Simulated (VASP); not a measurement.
Al4NiPd3: single point with PBE

Crystal: Al4NiPd3.

```
Al Ni Pd
1.0
    -3.03823    3.03823    3.03823
     3.03823   -3.03823    3.03823
     3.03823    3.03823   -3.03823
Al Ni Pd
4 1 3
Direct
  0.50000 0.50000 0.50000
  0.00000 0.50000 0.00000
  0.50000 0.00000 0.00000
  0.00000 0.00000 0.50000
  0.00000 0.00000 0.00000
  0.50000 0.00000 0.50000
  0.00000 0.50000 0.50000
  0.50000 0.50000 0.00000
```

```
Program                : VASP 6.6.1
Task                   : single point
Functional             : PBE
Potentials or basis    : VASP PAW PBE potentials, release 64 (Al, Ni, Pd)
Cutoff                 : 600 eV
k mesh                 : 10 × 10 × 10
Occupations            : fermi-dirac, width 0.15 eV
Spin                   : no spin polarisation
Dipole correction      : no
Further INCAR settings : ALGO = Normal; EDIFF = 1e-06; NBANDS = 36
```

* Pressure: 0.0 GPa
* Band gap on the k mesh: zero (bands 26 and 27 overlap by 2.96 eV)

Levels at points of the mesh, in eV from the Fermi level:
| k point | band 23 | band 24 | band 25 | band 26 | band 27 | band 28 | band 29 | band 30 |
| --- | --- | --- | --- | --- | --- | --- | --- | --- |
| (0.00, 0.00, 0.00) | -1.79 | -1.79 | -1.79 | -1.26 | -1.26 | 1.69 | 1.99 | 1.99 |
| (0.50, 0.00, 0.00) | -1.69 | -1.19 | -0.83 | -0.65 | 0.96 | 1.12 | 2.27 | 2.79 |
| (0.50, 0.50, 0.50) | -1.58 | -1.10 | -0.76 | -0.76 | 1.57 | 2.29 | 2.29 | 2.29 |

Run time: 2.5 min on 1 thread of Oxide Virtual Turin-like Processor (shared host), peak memory 0.36 GiB.

Spin polarisation is off, so any magnetic state and its effect on volume and gap are missing.
